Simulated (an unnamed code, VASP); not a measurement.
**One calculation of Al2O3, two programs**

Contents of INCAR:

```
PREC     = Accurate       # precision mode
ENCUT    = 600            # plane-wave cutoff, eV
EDIFF    = 1E-6           # SCF threshold, eV
ISMEAR   = 0              # smearing method
SIGMA    = 0.05           # smearing width, eV
LREAL    = False          # projectors in reciprocal space
LASPH    = True           # aspherical terms in the spheres
NELM     = 120            # most SCF steps
ALGO     = Normal         # electronic algorithm
ISIF     = 2              # what is computed and relaxed
LWAVE    = False          # write WAVECAR
LCHARG   = True           # write CHGCAR
GGA      = PE             # functional
LELF     = True           # ELF
LVHAR    = True         
NBANDS   = 35             # bands
GGA_COMPAT= False
```

The input KPOINTS:

```
regular mesh
0
Gamma
  6 6 6
```

POSCAR

```
Al2O3
1.0
    2.4043544273      1.5795382994      4.4352145930
   -2.4043544273      1.5795382994      4.4352145930
    0.0000000000     -2.5849257280      4.2530192918
Al O
4 6
Direct
    0.8521479317      0.8521479317      0.8521479317
    0.6478520683      0.6478520683      0.6478520683
    0.1478520683      0.1478520683      0.1478520683
    0.3521479317      0.3521479317      0.3521479317
    0.0561765926      0.4438234074      0.7500000000
    0.7500000000      0.0561765926      0.4438234074
    0.4438234074      0.7500000000      0.0561765926
    0.9438234074      0.5561765926      0.2500000000
    0.2500000000      0.9438234074      0.5561765926
    0.5561765926      0.2500000000      0.9438234074
```

Input for the unnamed code:

```yaml
crystal:
  lattice:
    - [2.4043544273, 1.5795382994, 4.435214593]
    - [-2.4043544273, 1.5795382994, 4.435214593]
    - [0.0, -2.584925728, 4.2530192918]
  atoms:
    - { symbol: Al, position: [0.8521479317, 0.8521479317, 0.8521479317] }
    - { symbol: Al, position: [0.6478520683, 0.6478520683, 0.6478520683] }
    - { symbol: Al, position: [0.1478520683, 0.1478520683, 0.1478520683] }
    - { symbol: Al, position: [0.3521479317, 0.3521479317, 0.3521479317] }
    - { symbol: O, position: [0.0561765926, 0.4438234074, 0.75] }
    - { symbol: O, position: [0.75, 0.0561765926, 0.4438234074] }
    - { symbol: O, position: [0.4438234074, 0.75, 0.0561765926] }
    - { symbol: O, position: [0.9438234074, 0.5561765926, 0.25] }
    - { symbol: O, position: [0.25, 0.9438234074, 0.5561765926] }
    - { symbol: O, position: [0.5561765926, 0.25, 0.9438234074] }
basis:
  ecutwfc: 420
kpoints:
  mp_grid: { grid: [6, 6, 6] }
hamiltonian:
  xc: pbe
scf:
  occupations: { method: gaussian, width: 0.05 }
output:
  forces: true
  stress: true
  eigenvalues: true
  write_density: true
  write_potential: true
  elf: true
  volumetric_format: npy
```

Change from the starting cell: strain +0.0875 x Voigt [0, 0, 0, 1, 0, 0], atoms carried along.

Alike in both runs: task single point; functional PBE; k mesh 6 × 6 × 6; occupations gaussian, width 0.05 eV; no spin polarisation.

|  | VASP | unnamed code |
| --- | --- | --- |
| version | VASP 6.6.1 | unnamed code |
| potentials or method | VASP PAW PBE potentials, release 64 (Al, O) | scalar-relativistic, plane waves, PAW |
| plane-wave cutoff (eV) | 600 | 420 |
| valence electrons in the cell | 48 | 48 |

```tsv
	VASP	unnamed code	unnamed code less VASP
gap on the k mesh at the Fermi level (eV)	5.74	5.74	+0.001
least direct gap on the mesh (eV)	5.74	5.74	+0.001
pressure (GPa)	1.5	2.0	+0.43
traceless stress, the component that is largest in VASP (GPa)	-12.68	-12.61	+0.070
rms of the force components (eV/Å)	0.225	0.223	-0.0013
```

Atom by atom the forces differ by 0.003 eV/Å (rms over components).

Run times:

- unnamed code: 3.7 s of wall time on 2 threads of an Intel Xeon 6975P-C (Granite Rapids), started by `dft run input.yaml --threads 2 --pin off --max-ram 5120MiB --backend cpu --events-out ev --progress --plain --runs-dir out`.

Each time is that of a single run on a host shared with other jobs, which can slow it. A run may also have computed things that aren't shown. The unnamed code was a development build. These times show the scale of the cost.
